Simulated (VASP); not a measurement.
# SnSe2 (P-3m1) in VASP: notebook

The runs below take SnSe2 through single point, relaxation of cell and atoms, with PBE+D3(BJ).

Program: VASP 6.6.1. These are calculated values, not measurements. Logs are shortened: lines on timing, memory, paths and dates and some standing lists are left out, and cuts for length are marked.

### 1 The cell of the first run

It takes space group P-3m1 (No. 164, trigonal). The conventional cell has a = 3.759 Å, b = 3.759 Å, c = 5.378 Å, α = 90.00°, β = 90.00°, γ = 120.00°. Within 3.5 Å of Sn (site symmetry -3m) lie 6 Se at 2.69 Å. Within 3.5 Å of Se (site symmetry 3m) lie 3 Sn at 2.69 Å and 3 Se at 3.09 Å.

### 2 Single point, PBE+D3(BJ)

Contents of INCAR:

```
PREC     = Accurate       # precision mode
ENCUT    = 520            # plane-wave cutoff, eV
EDIFF    = 1E-7           # SCF threshold, eV
ISMEAR   = -1             # smearing method
SIGMA    = 0.15           # smearing width, eV
LREAL    = F              # projectors in reciprocal space
LASPH    = T              # aspherical terms in the spheres
NELM     = 60             # most SCF steps
ALGO     = Normal         # electronic algorithm
ISIF     = 2              # what is computed and relaxed
LWAVE    = F              # write WAVECAR
LCHARG   = F              # write CHGCAR
GGA      = PE             # functional
IVDW     = 12             # dispersion correction
NBANDS   = 20             # bands
```

Contents of KPOINTS:

```
Automatic mesh
0
Gamma
  12 12 8
```

Contents of POSCAR:

```
SnSe2
1.0
    3.7590501059      0.0000000000      0.0000000000
   -1.8795250529      3.2554328858      0.0000000000
    0.0000000000      0.0000000000      5.3779311025
Sn Se
1 2
Direct
    0.0000000000      0.0000000000      0.0000000000
    0.3333333333      0.6666666667      0.2957528316
    0.6666666667      0.3333333333      0.7042471684
```

Potentials or basis: VASP PAW PBE potentials, release 64 (Sn_d, Se).

Started as:

```sh
> cat potpaw_PBE.64/Sn_d/POTCAR potpaw_PBE.64/Se/POTCAR > POTCAR
> mpirun -np 1 vasp_std > vasp.out
```

OUTCAR:

```text
PREC = Accurate
   ENCUT = 520
   EDIFF = 1E-7
   ISMEAR = -1
   LREAL = F
   LASPH = T
   NELM = 60
   ISIF = 2
   GGA = PE
   IVDW = 12
 IVDW          = 12

 ion  position               nearest neighbor table
   1  0.000  0.000  0.000-   2 2.69   3 2.69   2 2.69   3 2.69   3 2.69   2 2.69
   2  0.333  0.667  0.296-   1 2.69   1 2.69   1 2.69
   3  0.667  0.333  0.704-   1 2.69   1 2.69   1 2.69

  LATTYP: Found a hexagonal cell.
 ALAT       =     3.7590501059
 C/A-ratio  =     1.4306622554

  Lattice vectors:

 A1 = (   3.7590501059,   0.0000000000,   0.0000000000)
 A2 = (  -1.8795250529,   3.2554328858,   0.0000000000)
 A3 = (   0.0000000000,   0.0000000000,   5.3779311025)

Analysis of symmetry for initial positions (statically):
=====================================================================
 Subroutine PRICEL returns:
 Original cell was already a primitive cell.

 Routine SETGRP: Setting up the symmetry group for a
 hexagonal supercell.

 Subroutine GETGRP returns: Found 12 space group operations
 (whereof 12 operations were pure point group operations)
 out of a pool of 24 trial point group operations.

The static configuration has the point symmetry D_3d.

Analysis of symmetry for dynamics (positions and initial velocities):
=====================================================================
 Subroutine PRICEL returns:
 Original cell was already a primitive cell.

 Routine SETGRP: Setting up the symmetry group for a
 hexagonal supercell.

 Subroutine GETGRP returns: Found 12 space group operations
 (whereof 12 operations were pure point group operations)
 out of a pool of 24 trial point group operations.

The dynamic configuration has the point symmetry D_3d.

 Subroutine INISYM returns: Found 12 space group operations
 (whereof 12 operations are pure point group operations),
 and found     1 'primitive' translations

----------------------------------------------------------------------------------------

                                     Primitive cell

  volume of cell :      65.8115

  direct lattice vectors                    reciprocal lattice vectors
     3.759050106  0.000000000  0.000000000     0.266024653  0.153589405  0.000000000
    -1.879525053  3.255432886  0.000000000     0.000000000  0.307178810  0.000000000
[... 82 lines left out ...]
   LNONCOLLINEAR =      F non collinear calculations
   LSORBIT =      F    spin-orbit coupling
   LASPH  =      T    aspherical Exc in radial PAW
   ENCUT  =  520.0 eV  38.22 Ry    6.18 a.u.   6.99  6.99 10.00*2*pi/ulx,y,z
   NELM   =     60;   NELMIN=  2; NELMDL= -5     # of ELM steps
   EDIFF  = 0.1E-06   stopping-criterion for ELM
   LREAL  =      F    real-space projection
   EDIFFG = 0.1E-05   stopping-criterion for IOM
   NSW    =      0    number of steps for IOM
   IBRION =     -1    ionic relax: 0-MD 1-quasi-New 2-CG
   NFREE  =      0    steps in history (QN), initial steepest desc. (CG)
   ISIF   =      2    stress and relaxation
   ISYM   =      2    0-nonsym 1-usesym 2-fastsym
   POTIM  = 0.5000    time-step for ionic-motion
   TEBEG  =    0.0;   TEEND  =   0.0 temperature during run
   PSTRESS=    0.0 pullay stress
   NELECT =      26.0000    total number of electrons
   NUPDOWN=      -1.0000    fix difference up-down
   EMIN   =  10.00;   EMAX   =-10.00  energy-range for DOS
   EFERMI =   0.00;   METHOD = LEGACY
   ISMEAR =    -1;   SIGMA  =   0.15  broadening in eV -4-tet -1-fermi 0-gaus
   EFERMI_NEDOS =   21; number of points for ismear=-14 and -15
   IALGO  =     38    algorithm
   IMIX   =      4    mixing-type and parameters
     AMIX     =   0.40;   BMIX     =  1.00
     AMIX_MAG =   1.60;   BMIX_MAG =  1.00
  volume/ion in A,a.u.               =      21.94       148.04
  Fermi-wavevector in a.u.,A,eV,Ry     =   1.201246  2.270026 19.633094  1.442992
  Thomas-Fermi vector in A             =   2.337060
   LORBIT       =      0    0 simple, 1 ext, 2 COOP (PROOUT), +10 PAW based schemes
   GGA     = PE    functional components
   LHFCALC =     F    Hartree Fock is set to
   AEXX    =    0.0000 exact exchange contribution
   IVDW    =    12    specifies the selected vdW correction
   LEPSILON=     F    determine dielectric tensor
   LRPA    =     F    only Hartree local field effects (RPA)
 non-spin polarized calculation
  energy-cutoff  :      520.00
  volume of cell :       65.81
 maximum number of plane-waves:      1785
   NGX = 13   NGY = 13   NGZ = 19

 number of electron      25.9999995 magnetization

 Free energy of the ion-electron system (eV)
  ---------------------------------------------------
  ext. energy  EPLUGINS =         0.00000000
  ---------------------------------------------------
  free energy    TOTEN  =       -11.40760540 eV

  energy without entropy =      -11.35428925  energy(sigma->0) =      -11.38094733

 E-fermi :   6.7129     XC(G=0): -10.3867

 val. band max:        6.7069367245   @ k =   0.1667  -0.0000   0.0000
 cond. band min:       6.7408317329   @ k =   0.0833  -0.0000   0.0000
 fundamental gap:      0.0338950085
 Fermi energy:         6.7129411139

 k-point     1 :       0.0000    0.0000    0.0000
  band No.  band energies     occupation
      1     -15.1507      2.00000
      2     -15.1507      2.00000
      3     -15.1110      2.00000
      4     -15.0936      2.00000
      5     -15.0936      2.00000
      6      -8.5623      2.00000
[... 541 lines left out ...]
     19      13.7748      0.00000
     20      14.6153      0.00000

 [... further k-points ...]

------------------------ aborting loop because EDIFF is reached ----------------------------------------

 Edisp (eV)   -1.28403

 E8    (eV) :    -0.5625

  FORCE on cell =-STRESS in cart. coord.  units (eV):
  Direction    XX          YY          ZZ          XY          YZ          ZX
  --------------------------------------------------------------------------------------
  -------------------------------------------------------------------------------------
  Total       3.32535     3.32535     3.33299     0.00000     0.00000     0.00000
  in kB      80.95534    80.95534    81.14132     0.00000     0.00000     0.00000
  external pressure =       81.02 kB  Pullay stress =        0.00 kB

 VOLUME and BASIS-vectors are now :
 -----------------------------------------------------------------------------
  energy-cutoff  :      520.00
  volume of cell :       65.81
      direct lattice vectors                 reciprocal lattice vectors
     3.759050106  0.000000000  0.000000000     0.266024653  0.153589405  0.000000000
    -1.879525053  3.255432886  0.000000000     0.000000000  0.307178810  0.000000000
     0.000000000  0.000000000  5.377931102     0.000000000  0.000000000  0.185945112

 POSITION                                       TOTAL-FORCE (eV/Angst)
 -----------------------------------------------------------------------------------
      0.00000      0.00000      0.00000         0.000000      0.000000      0.000000
     -0.00000      2.17029      1.59054         0.000000      0.000000      0.018517
      1.87953      1.08514      3.78739        -0.000000      0.000000     -0.018517
 -----------------------------------------------------------------------------------
    total drift:                               -0.000000     -0.000000      0.000000

  FREE ENERGIE OF THE ION-ELECTRON SYSTEM (eV)
  ---------------------------------------------------
  free  energy   TOTEN  =       -12.6916400458 eV

  energy  without entropy=      -12.6383238963  energy(sigma->0) =      -12.66498197
```

stdout:

```text
POSCAR found type information on POSCAR SnSe
 POSCAR found :  2 types and       3 ions
 scaLAPACK will be used
 LDA part: xc-table for (Slater+PW92), standard interpolation
 POSCAR, INCAR and KPOINTS ok, starting setup
 FFT: planning ... GRIDC
 FFT: planning ... GRID_SOFT
 FFT: planning ... GRID
 WAVECAR not read
 entering main loop
```

Run time: 62 s. Hardware: 1 thread of Intel Xeon 6975P-C (Granite Rapids), shared host; peak memory 0.31 GiB.

Results:

| Property | Result |
| --- | --- |
| Free energy | -12.6916 eV |
| Pressure | 8.1 GPa |
| Largest force | 0.019 eV/Å |
| Band gap on the k mesh | zero (bands 13 and 14 overlap by 0.68 eV) |
| Dispersion energy per atom | -0.428 eV |

Forces on the atoms (eV/Å):
```
Sn   0.000  0.000  0.000
Se   0.000  0.000  0.019
Se   0.000  0.000 -0.019
```

Caveat: the cell stands under pressure; semilocal functionals underestimate gaps, and a narrow one can read as zero; spin-orbit coupling is left out, which moves the levels of the heavy elements.

### 3 Single point, PBE+D3(BJ)

This run uses another cell than the first one, of 25.57 Å³/atom.

Contents of INCAR:

```
  PREC = Accurate
  ENCUT = 520
  EDIFF = 1E-6
  ISMEAR = 0
  SIGMA = 0.01
  LREAL = F
  LASPH = T
  NELM = 100
  ALGO = Normal
  ISIF = 2
  LWAVE = F
  LCHARG = T
  GGA = PE
  IVDW = 12
  LELF = T
  LVHAR = T
  NBANDS = 20
```

Contents of KPOINTS:

```
Automatic mesh
0
Gamma
  12 12 6
```

Contents of POSCAR:

```
SnSe2
1.0
    3.8397402642      0.0000000000      0.0000000000
   -1.9198701321      3.3253126128      0.0000000000
    0.0000000000      0.0000000000      6.0089609873
Sn Se
1 2
Direct
    0.0000000000      0.0000000000      0.0000000000
    0.3333333333      0.6666666667      0.2652150749
    0.6666666667      0.3333333333      0.7347849251
```

Potentials or basis: VASP PAW PBE potentials, release 64 (Sn_d, Se).

Started as:

```sh
> cat potpaw_PBE.64/Sn_d/POTCAR potpaw_PBE.64/Se/POTCAR > POTCAR
> mpirun -np 1 vasp_std > vasp.out
```

Run time: 65 s. Hardware: 1 thread of Intel Xeon 6975P-C (Granite Rapids), shared host; peak memory 0.3 GiB.

Results (log left out):

```yaml
Free_energy: -12.8984 eV
Pressure: 0.1 GPa
Largest_force: 0.014 eV/Å
Band_gap_on_the_k_mesh: 0.34 eV (least direct gap 0.81 eV)
Dispersion_energy_per_atom: -0.364 eV
```

Forces in eV/Å, atoms in the order of the input:
```
Sn   0.000  0.000  0.000
Se   0.000  0.000  0.014
Se   0.000  0.000 -0.014
```

Levels at points of the mesh, in eV from the valence-band top:
```tsv
k point	band 11	band 12	band 13	band 14	band 15	band 16
(0.00, 0.00, 0.00)	-0.58	-0.58	-0.14	0.68	2.89	4.46
(0.50, 0.00, 0.00)	-2.69	-1.70	-0.40	1.09	3.47	4.87
(0.00, 0.00, 0.50)	-0.91	-0.32	-0.32	2.37	2.75	4.07
(0.50, 0.00, 0.50)	-2.08	-1.13	-1.01	0.59	3.87	4.50
```

Caveat: semilocal functionals underestimate gaps, and a narrow one can read as zero; spin-orbit coupling is left out, which moves the levels of the heavy elements.

### 4 Relaxation of cell and atoms, PBE+D3(BJ), target pressure 8 GPa, at which the enthalpy is minimised

This run uses another cell than the first one, of 23.62 Å³/atom.

Contents of INCAR:

```
  ALGO = Normal
  EDIFF = 1E-7
  EDIFFG = -0.001
  ENCUT = 600
  GGA = PE
  IBRION = 2
  ISIF = 3
  ISMEAR = -1
  IVDW = 12
  LASPH = True
  LCHARG = False
  LREAL = False
  LWAVE = False
  NELM = 80
  NSW = 80
  PREC = Accurate
  PSTRESS = 80.0
  SIGMA = 0.15
```

Contents of KPOINTS:

```
k-points
0
Gamma
  12 12 8
```

Contents of POSCAR:

```
SnSe2
1.0
    3.8097872055      0.0000000000      0.0000000000
   -1.9048936027      3.2993725029      0.0000000000
    0.0000000000      0.0000000000      5.6370218781
Sn Se
1 2
Direct
    0.0000000000      0.0000000000      0.0000000000
    0.3333333333      0.6666666667      0.2824515702
    0.6666666667      0.3333333333      0.7175484298
```

Potentials or basis: VASP PAW PBE potentials, release 64 (Sn_d, Se).

Started as:

```sh
> cat potpaw_PBE.64/Sn_d/POTCAR potpaw_PBE.64/Se/POTCAR > POTCAR
> mpirun -np 1 vasp_std > vasp.out
```

OUTCAR:

```text
EDIFF = 1E-7
   EDIFFG = -0.001
   ENCUT = 600
   GGA = PE
   IBRION = 2
   ISIF = 3
   ISMEAR = -1
   IVDW = 12
   LASPH = True
   LREAL = False
   NELM = 80
   NSW = 80
   PREC = Accurate
   PSTRESS = 80.0
 IVDW          = 12

 ion  position               nearest neighbor table
   1  0.000  0.000  0.000-   2 2.72   3 2.72   2 2.72   3 2.72   3 2.72   2 2.72
   2  0.333  0.667  0.282-   1 2.72   1 2.72   1 2.72
   3  0.667  0.333  0.718-   1 2.72   1 2.72   1 2.72

  LATTYP: Found a hexagonal cell.
 ALAT       =     3.8097872055
 C/A-ratio  =     1.4796159402

  Lattice vectors:

 A1 = (   3.8097872055,   0.0000000000,   0.0000000000)
 A2 = (  -1.9048936027,   3.2993725029,   0.0000000000)
 A3 = (   0.0000000000,   0.0000000000,   5.6370218781)

Analysis of symmetry for initial positions (statically):
=====================================================================
 Subroutine PRICEL returns:
 Original cell was already a primitive cell.

 Routine SETGRP: Setting up the symmetry group for a
 hexagonal supercell.

 Subroutine GETGRP returns: Found 12 space group operations
 (whereof 12 operations were pure point group operations)
 out of a pool of 24 trial point group operations.

The static configuration has the point symmetry D_3d.

Analysis of symmetry for dynamics (positions and initial velocities):
=====================================================================
 Subroutine PRICEL returns:
 Original cell was already a primitive cell.

 Routine SETGRP: Setting up the symmetry group for a
 hexagonal supercell.

 Subroutine GETGRP returns: Found 12 space group operations
 (whereof 12 operations were pure point group operations)
 out of a pool of 24 trial point group operations.

The dynamic configuration has the point symmetry D_3d.

 Subroutine INISYM returns: Found 12 space group operations
 (whereof 12 operations are pure point group operations),
 and found     1 'primitive' translations

----------------------------------------------------------------------------------------

                                     Primitive cell
[... 106 lines left out ...]
   EMIN   =  10.00;   EMAX   =-10.00  energy-range for DOS
   EFERMI =   0.00;   METHOD = LEGACY
   ISMEAR =    -1;   SIGMA  =   0.15  broadening in eV -4-tet -1-fermi 0-gaus
   EFERMI_NEDOS =   21; number of points for ismear=-14 and -15
   IALGO  =     38    algorithm
   IMIX   =      4    mixing-type and parameters
     AMIX     =   0.40;   BMIX     =  1.00
     AMIX_MAG =   1.60;   BMIX_MAG =  1.00
  volume/ion in A,a.u.               =      23.62       159.39
  Fermi-wavevector in a.u.,A,eV,Ry     =   1.172030  2.214815 18.689698  1.373654
  Thomas-Fermi vector in A             =   2.308465
   LORBIT       =      0    0 simple, 1 ext, 2 COOP (PROOUT), +10 PAW based schemes
   GGA     = PE    functional components
   LHFCALC =     F    Hartree Fock is set to
   AEXX    =    0.0000 exact exchange contribution
   IVDW    =    12    specifies the selected vdW correction
   LEPSILON=     F    determine dielectric tensor
   LRPA    =     F    only Hartree local field effects (RPA)
 conjugate gradient relaxation of ions
 non-spin polarized calculation
  energy-cutoff  :      600.00
  volume of cell :       70.86
 maximum number of plane-waves:      2405
   NGX = 15   NGY = 15   NGZ = 23

--------------------------------------- Ionic step        1  -------------------------------------------

 number of electron      25.9999998 magnetization

 Free energy of the ion-electron system (eV)
  ---------------------------------------------------
  ext. energy  EPLUGINS =         0.00000000
  ---------------------------------------------------
  free energy    TOTEN  =       -11.67011734 eV

  energy without entropy =      -11.63021460  energy(sigma->0) =      -11.65016597

------------------------ aborting loop because EDIFF is reached ----------------------------------------

 Edisp (eV)   -1.18854

 E8    (eV) :    -0.5206
[... 116 lines left out ...]
  energy  without entropy=      -12.7039905873  energy(sigma->0) =      -12.72091551

  enthalpy is  TOTEN    =        -9.3786881052 eV   P V=        3.3591523309

[... ionic steps 4 to 14 ...]

--------------------------------------- Ionic step       15  -------------------------------------------

 number of electron      26.0000002 magnetization

------------------------ aborting loop because EDIFF is reached ----------------------------------------
[... 81 lines left out ...]
--------------------------------------- Ionic step       17  -------------------------------------------

 number of electron      26.0000003 magnetization

 Free energy of the ion-electron system (eV)
  ---------------------------------------------------
  ext. energy  EPLUGINS =         0.00000000
  ---------------------------------------------------
  free energy    TOTEN  =       -11.41074221 eV

  energy without entropy =      -11.35653543  energy(sigma->0) =      -11.38363882

 E-fermi :   6.7061     XC(G=0): -10.3849

 val. band max:        6.7040585144   @ k =   0.1667   0.0000   0.0000
 cond. band min:       6.7330305479   @ k =   0.0833   0.0000   0.0000
 fundamental gap:      0.0289720335
 Fermi energy:         6.7060675400

 k-point     1 :       0.0000    0.0000    0.0000
  band No.  band energies     occupation
      1     -15.1530      2.00000
      2     -15.1530      2.00000
      3     -15.1137      2.00000
      4     -15.0964      2.00000
      5     -15.0964      2.00000
      6      -8.5630      2.00000
[... 457 lines left out ...]
      4     -15.1009      2.00000
      5     -15.0943      2.00000
      6      -8.2086      2.00000
[... 9 lines left out ...]
     16      10.9887      0.00000
     17      11.5342      0.00000

 [... further k-points ...]

------------------------ aborting loop because EDIFF is reached ----------------------------------------

 Edisp (eV)   -1.28330

 E8    (eV) :    -0.5622
[... 30 lines left out ...]
  energy  without entropy=      -12.6398308284  energy(sigma->0) =      -12.66693422

  enthalpy is  TOTEN    =        -9.4059295847 eV   P V=        3.2881080234

 reached required accuracy - stopping structural energy minimisation
```

Wall time 13 min (1 thread of Intel Xeon 6975P-C (Granite Rapids), shared host); peak memory 0.38 GiB.

Results:

- Free energy: -12.6940 eV
- Relaxed volume: 21.95 Å³/atom
- Relaxed cell: a = 3.761 Å, b = 3.761 Å, c = 5.374 Å, α = 90.00°, β = 90.00°, γ = 120.00°
- Space group after relaxing (to 0.1 Å): P-3m1 (No. 164)
- Energy change on relaxing (the run minimises the enthalpy): +54.9 meV/atom
- Ionic steps: 17
- Pressure after relaxing: 8.0 GPa
- Band gap on the k mesh: zero (bands 13 and 14 overlap by 0.70 eV)
- Dispersion energy per atom: -0.428 eV

Step by step:
```tsv
step	energy change (eV)	largest force (eV/Å)	pressure (GPa)	volume (Å³)
1	0.0000	0.0160	3.09	70.86
2	0.3670	0.8662	14.42	63.69
3	0.1208	0.3925	7.97	67.27
4	0.1299	0.2536	7.96	66.87
5	0.1559	0.0382	8.02	66.20
6	0.1564	0.0329	8.02	66.11
7	0.1645	0.0209	8.08	65.86
8	0.1660	0.0194	8.11	65.82
9	0.1665	0.0190	8.11	65.82
10	0.1539	0.0254	7.63	66.07
11	0.1632	0.0078	7.98	65.88
12	0.1631	0.0074	7.99	65.88
13	0.1584	0.0091	7.80	65.98
14	0.1628	0.0064	7.97	65.89
15	0.1630	0.0068	7.98	65.89
16	0.1644	0.0004	7.99	65.86
17	0.1646	0.0006	8.00	65.85
```

Final structure:
```yaml
crystal:
  lattice:
    - [3.76142, 0.00000, 0.00000]
    - [-1.88071, 3.25749, 0.00000]
    - [0.00000, 0.00000, 5.37443]
  atoms:
    - { symbol: Sn, position: [0.00000, 0.00000, 0.00000] }
    - { symbol: Se, position: [0.33333, 0.66667, 0.29621] }
    - { symbol: Se, position: [0.66667, 0.33333, 0.70379] }
```

Levels at points of the mesh, in eV from the Fermi level:
| k point | band 10 | band 11 | band 12 | band 13 | band 14 | band 15 | band 16 | band 17 |
| --- | --- | --- | --- | --- | --- | --- | --- | --- |
| (0.00, 0.00, 0.00) | -1.53 | -1.22 | -1.22 | -0.24 | 0.45 | 2.74 | 4.35 | 4.35 |
| (0.50, 0.00, 0.00) | -4.61 | -3.74 | -3.23 | -0.56 | 1.37 | 3.03 | 3.67 | 3.90 |
| (0.00, 0.00, 0.50) | -1.77 | -1.77 | -0.69 | -0.69 | 2.38 | 2.75 | 3.36 | 3.36 |
| (0.50, 0.00, 0.50) | -2.83 | -2.39 | -2.30 | -2.03 | 0.82 | 3.28 | 4.26 | 5.58 |

Caveat: the cell is relaxed towards a set pressure, so the run minimises the enthalpy, not the energy; semilocal functionals underestimate gaps, and a narrow one can read as zero; spin-orbit coupling is left out, which moves the levels of the heavy elements.

[end of part 1 of 2]

The gap in the log of VASP goes by the Fermi energy; the results here count the filled bands.